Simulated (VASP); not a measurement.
# Zr2Se (I4/mmm) in VASP: single point with PBE

Aim: the single point of Zr2Se with PBE.

All numbers are computed with VASP 6.6.1; they aren't measurements. Logs are shortened: lines on timing, memory, paths and dates and some standing lists are left out, and cuts for length are marked.

### 1 The cell of the first run

The structure is tetragonal, space group I4/mmm (No. 139). The conventional cell has a = 3.353 Å, b = 3.353 Å, c = 11.190 Å, α = 90.00°, β = 90.00°, γ = 90.00°. Zr (site symmetry 4mm) has 4 Se at 2.89 Å and 9 Zr at 3.30 to 3.35 Å within 3.8 Å. Se (site symmetry 4/mmm) has 8 Zr at 2.89 Å and 4 Se at 3.35 Å within 3.8 Å.

### 2 Single point, PBE

Contents of INCAR:

```
PREC = Accurate ; ENCUT = 520
EDIFF = 1E-6 ; ISMEAR = 0
SIGMA = 0.1 ; LREAL = F
LASPH = T ; NELM = 60
ALGO = Normal ; ISIF = 2
LWAVE = F ; LCHARG = F
GGA = PE ; NBANDS = 22
```

Contents of KPOINTS:

```
Automatic mesh
0
Gamma
  6 6 6
```

Contents of POSCAR:

```
Zr2Se
1.0
   -1.6764049668      1.6764049668      5.5948713542
    1.6764049668     -1.6764049668      5.5948713542
    1.6764049668      1.6764049668     -5.5948713542
Zr Se
2 1
Direct
    0.6477360740      0.6477360740      0.0000000000
    0.3522639260      0.3522639260      0.0000000000
    0.0000000000      0.0000000000      0.0000000000
```

Potentials or basis: VASP PAW PBE potentials, release 64 (Zr_sv, Se).

Started as:

```console
$ cat potpaw_PBE.64/Zr_sv/POTCAR potpaw_PBE.64/Se/POTCAR > POTCAR
$ mpirun -np 1 vasp_std > vasp.out
```

OUTCAR:

```text
PREC = Accurate
   ENCUT = 520
   EDIFF = 1E-6
   ISMEAR = 0
   LREAL = F
   LASPH = T
   NELM = 60
   ISIF = 2
   GGA = PE

 ion  position               nearest neighbor table
   1  0.648  0.648  0.000-   3 2.89   3 2.89   3 2.89   3 2.89   2 3.30   2 3.30   2 3.30   2 3.30
                             2 3.31
   2  0.352  0.352  0.000-   3 2.89   3 2.89   3 2.89   3 2.89   1 3.30   1 3.30   1 3.30   1 3.30
                             1 3.31
   3  0.000  0.000  0.000-   1 2.89   1 2.89   1 2.89   2 2.89   1 2.89   2 2.89   2 2.89   2 2.89

  LATTYP: Found a body centered tetragonal cell.
 ALAT       =     3.3528099336
 C/A-ratio  =     3.3374223204

  Lattice vectors:

 A1 = (  -1.6764049668,   1.6764049668,   5.5948713542)
 A2 = (   1.6764049668,  -1.6764049668,   5.5948713542)
 A3 = (   1.6764049668,   1.6764049668,  -5.5948713542)

Analysis of symmetry for initial positions (statically):
=====================================================================
 Subroutine PRICEL returns:
 Original cell was already a primitive cell.

 Routine SETGRP: Setting up the symmetry group for a
 body centered tetragonal supercell.

 Subroutine GETGRP returns: Found 16 space group operations
 (whereof 16 operations were pure point group operations)
 out of a pool of 16 trial point group operations.

The static configuration has the point symmetry D_4h.

Analysis of symmetry for dynamics (positions and initial velocities):
=====================================================================
 Subroutine PRICEL returns:
 Original cell was already a primitive cell.

 Routine SETGRP: Setting up the symmetry group for a
 body centered tetragonal supercell.

 Subroutine GETGRP returns: Found 16 space group operations
 (whereof 16 operations were pure point group operations)
 out of a pool of 16 trial point group operations.

The dynamic configuration has the point symmetry D_4h.

 Subroutine INISYM returns: Found 16 space group operations
 (whereof 16 operations are pure point group operations),
 and found     1 'primitive' translations

----------------------------------------------------------------------------------------

                                     Primitive cell

  volume of cell :      62.8938

  direct lattice vectors                    reciprocal lattice vectors
    -1.676404967  1.676404967  5.594871354     0.000000000  0.298257289  0.089367560
     1.676404967 -1.676404967  5.594871354     0.298257289  0.000000000  0.089367560
     1.676404967  1.676404967 -5.594871354     0.298257289  0.298257289  0.000000000

  length of vectors
     6.076450666  6.076450666  6.076450666     0.311358268  0.311358268  0.421799503

  position of ions in fractional coordinates (direct lattice)
     0.647736074  0.647736074  0.000000000
     0.352263926  0.352263926  0.000000000
     0.000000000  0.000000000  0.000000000

  ion indices of the primitive-cell ions
   primitive index   ion index
                 1           1
                 2           2
                 3           3

----------------------------------------------------------------------------------------

 KPOINTS: Automatic mesh

Automatic generation of k-mesh.
 Grid dimensions read from file:
 generate k-points for:    6    6    6

 Generating k-lattice:

  Cartesian coordinates                     Fractional coordinates (reciprocal lattice)
     0.000000000  0.049709548  0.014894593     0.166666667  0.000000000  0.000000000
     0.049709548  0.000000000  0.014894593     0.000000000  0.166666667  0.000000000
     0.049709548  0.049709548  0.000000000     0.000000000  0.000000000  0.166666667

  Length of vectors
     0.051893045  0.051893045  0.070299917

  Shift w.r.t. Gamma in fractional coordinates (k-lattice)
     0.000000000  0.000000000  0.000000000

 Subroutine IBZKPT returns following result:
 ===========================================

 Found     30 irreducible k-points:

 Following reciprocal coordinates:
            Coordinates               Weight
  0.000000  0.000000  0.000000      1.000000
  0.166667  0.000000 -0.000000      8.000000
  0.333333  0.000000  0.000000      8.000000
  0.500000  0.000000 -0.000000      4.000000
  0.166667  0.166667 -0.000000      8.000000
  0.333333  0.166667  0.000000     16.000000
[... 16 lines left out ...]
 -0.333333 -0.333333  0.166667      8.000000
 -0.166667 -0.333333  0.166667      8.000000
 [... further k-points ...]
   k-points           NKPTS =     30   k-points in BZ     NKDIM =     30   number of bands    NBANDS=     22
   number of dos      NEDOS =    301   number of ions     NIONS =      3
   total plane-waves  NPLWV = 110592
   dimension x,y,z NGX =    48 NGY =   48 NGZ =   48
   dimension x,y,z NGXF=    96 NGYF=   96 NGZF=   96
   ions per type =               2   1
   NGX,Y,Z   is equivalent  to a cutoff of  13.13, 13.13, 13.13 a.u.
   NGXF,Y,Z  is equivalent  to a cutoff of  26.26, 26.26, 26.26 a.u.
 SYSTEM =  unknown system
   PREC   = accura    normal or accurate (medium, high low for compatibility)
   ISTART =      0    job   : 0-new  1-cont  2-samecut
   ICHARG =      2    charge: 1-file 2-atom 10-const
   ISPIN  =      1    spin polarized calculation?
   LNONCOLLINEAR =      F non collinear calculations
   LSORBIT =      F    spin-orbit coupling
   LASPH  =      T    aspherical Exc in radial PAW
   ENCUT  =  520.0 eV  38.22 Ry    6.18 a.u.  11.30 11.30 11.30*2*pi/ulx,y,z
   NELM   =     60;   NELMIN=  2; NELMDL= -5     # of ELM steps
   EDIFF  = 0.1E-05   stopping-criterion for ELM
   LREAL  =      F    real-space projection
   EDIFFG = 0.1E-04   stopping-criterion for IOM
   NSW    =      0    number of steps for IOM
   IBRION =     -1    ionic relax: 0-MD 1-quasi-New 2-CG
   NFREE  =      0    steps in history (QN), initial steepest desc. (CG)
   ISIF   =      2    stress and relaxation
   ISYM   =      2    0-nonsym 1-usesym 2-fastsym
   POTIM  = 0.5000    time-step for ionic-motion
   TEBEG  =    0.0;   TEEND  =   0.0 temperature during run
   PSTRESS=    0.0 pullay stress
   NELECT =      30.0000    total number of electrons
   NUPDOWN=      -1.0000    fix difference up-down
   EMIN   =  10.00;   EMAX   =-10.00  energy-range for DOS
   EFERMI =   0.00;   METHOD = LEGACY
   ISMEAR =     0;   SIGMA  =   0.10  broadening in eV -4-tet -1-fermi 0-gaus
   EFERMI_NEDOS =   21; number of points for ismear=-14 and -15
   IALGO  =     38    algorithm
   IMIX   =      4    mixing-type and parameters
     AMIX     =   0.40;   BMIX     =  1.00
     AMIX_MAG =   1.60;   BMIX_MAG =  1.00
  volume/ion in A,a.u.               =      20.96       141.48
  Fermi-wavevector in a.u.,A,eV,Ry     =   1.279124  2.417194 22.261278  1.636158
  Thomas-Fermi vector in A             =   2.411627
   LORBIT       =      0    0 simple, 1 ext, 2 COOP (PROOUT), +10 PAW based schemes
   GGA     = PE    functional components
   LHFCALC =     F    Hartree Fock is set to
   AEXX    =    0.0000 exact exchange contribution
   IVDW    =     0    specifies the selected vdW correction
   LEPSILON=     F    determine dielectric tensor
   LRPA    =     F    only Hartree local field effects (RPA)
 non-spin polarized calculation
 Gauss-broadening in eV      SIGMA  =   0.10
  energy-cutoff  :      520.00
  volume of cell :       62.89
 maximum number of plane-waves:      1708
 NGX is ok and might be reduce to    48
   NGX = 23   NGY = 23   NGZ = 23

 number of electron      30.0000000 magnetization

 Free energy of the ion-electron system (eV)
  ---------------------------------------------------
  ext. energy  EPLUGINS =         0.00000000
  ---------------------------------------------------
  free energy    TOTEN  =       -22.45821694 eV

  energy without entropy =      -22.44524844  energy(sigma->0) =      -22.45173269

 E-fermi :   9.1680     XC(G=0): -11.1881

 val. band max:        9.1661140451   @ k =   0.1667   0.1667   0.1667
 cond. band min:       9.1737611308   @ k =   0.5000   0.5000   0.5000
 fundamental gap:      0.0076470857
 Fermi energy:         9.1680210530

 k-point     1 :       0.0000    0.0000    0.0000
  band No.  band energies     occupation
      1     -39.9903      2.00000
      2     -39.9092      2.00000
      3     -18.2462      2.00000
      4     -17.9030      2.00000
      5     -17.9030      2.00000
      6     -17.7955      2.00000
[... 14 lines left out ...]
     21      12.7310      0.00000
     22      13.9374      0.00000

 k-point     2 :       0.1667    0.0000   -0.0000
  band No.  band energies     occupation
      1     -39.9782      2.00000
      2     -39.9075      2.00000
      3     -18.2125      2.00000
      4     -18.0063      2.00000
      5     -17.8889      2.00000
      6     -17.8884      2.00000
[... 14 lines left out ...]
     21      12.0897      0.00000
     22      12.5057      0.00000

 k-point     3 :       0.3333    0.0000    0.0000
  band No.  band energies     occupation
      1     -39.9505      2.00000
      2     -39.9072      2.00000
      3     -18.2117      2.00000
      4     -18.1919      2.00000
      5     -17.9826      2.00000
      6     -17.8535      2.00000
[... 14 lines left out ...]
     21      12.1012      0.00000
     22      12.9948      0.00000

 k-point     4 :       0.5000    0.0000   -0.0000
  band No.  band energies     occupation
      1     -39.9306      2.00000
      2     -39.9131      2.00000
      3     -18.2830      2.00000
      4     -18.2712      2.00000
      5     -17.9425      2.00000
      6     -17.8258      2.00000
[... 14 lines left out ...]
     21      13.0055      0.00000
     22      13.3997      0.00000

 k-point     5 :       0.1667    0.1667   -0.0000
  band No.  band energies     occupation
      1     -39.9651      2.00000
      2     -39.9068      2.00000
      3     -18.1700      2.00000
      4     -17.9969      2.00000
      5     -17.9950      2.00000
      6     -17.8961      2.00000
[... 417 lines left out ...]
 k-point    22 :      -0.1667    0.5000    0.1667
  band No.  band energies     occupation
      1     -39.9426      2.00000
      2     -39.9152      2.00000
      3     -18.2342      2.00000
      4     -18.1605      2.00000
      5     -17.9328      2.00000
      6     -17.8636      2.00000
[... 14 lines left out ...]
     21      12.5801      0.00000
     22      13.5862      0.00000

 k-point    23 :      -0.3333   -0.3333    0.1667
  band No.  band energies     occupation
      1     -39.9567      2.00000
      2     -39.9153      2.00000
      3     -18.1090      2.00000
      4     -18.0155      2.00000
      5     -18.0102      2.00000
      6     -17.8699      2.00000
[... 14 lines left out ...]
     21      12.5724      0.00000
     22      13.0342      0.00000

 k-point    24 :      -0.1667   -0.3333    0.1667
  band No.  band energies     occupation
      1     -39.9716      2.00000
      2     -39.9141      2.00000
      3     -18.1572      2.00000
      4     -18.0229      2.00000
      5     -17.8992      2.00000
      6     -17.8711      2.00000
[... 14 lines left out ...]
     21      12.3552      0.00000
     22      12.8623      0.00000

 [... further k-points ...]
[... 5 lines left out ...]
  --------------------------------------------------------------------------------------
  -------------------------------------------------------------------------------------
  Total        0.0437854      0.0437854      0.1203297      0.0000000      0.0000000      0.0000000
  in kB        1.1154045      1.1154045      3.0653161      0.0000000      0.0000000      0.0000000
  external PRESSURE =       1.7653750 kB  Pullay stress =       0.0000000 kB

 VOLUME and BASIS-vectors are now :
 -----------------------------------------------------------------------------
  energy-cutoff  :      520.00
  volume of cell :       62.89
      direct lattice vectors                 reciprocal lattice vectors
    -1.676404967  1.676404967  5.594871354     0.000000000  0.298257289  0.089367560
     1.676404967 -1.676404967  5.594871354     0.298257289  0.000000000  0.089367560
     1.676404967  1.676404967 -5.594871354     0.298257289  0.298257289  0.000000000

 POSITION                                       TOTAL-FORCE (eV/Angst)
 -----------------------------------------------------------------------------------
      0.00000      0.00000      7.24800        -0.000000     -0.000000      0.026374
      0.00000      0.00000      3.94174         0.000000      0.000000     -0.026374
      0.00000      0.00000      0.00000         0.000000      0.000000     -0.000000
 -----------------------------------------------------------------------------------
    total drift:                               -0.000000     -0.000000      0.000000

  FREE ENERGIE OF THE ION-ELECTRON SYSTEM (eV)
  ---------------------------------------------------
  free  energy   TOTEN  =       -22.4582169426 eV

  energy  without entropy=      -22.4452484366  energy(sigma->0) =      -22.45173269
```

Run time: 78 s. Hardware: 1 thread of Intel Xeon Platinum 8375C at 2.90GHz (Ice Lake), shared host; peak memory 0.3 GiB.

Results:

```
Free energy            : -22.4582 eV
Pressure               : 0.2 GPa
Largest force          : 0.026 eV/Å
Band gap on the k mesh : zero (band 15 reaches 9.61 eV, above the bottom of band 16 at 8.76 eV)
```

Forces in eV/Å, atoms in the order of the input:
```
Zr   0.000  0.000  0.026
Zr   0.000  0.000 -0.026
Se   0.000  0.000  0.000
```

Caveat: the k points lie up to 0.44 Å⁻¹ apart.
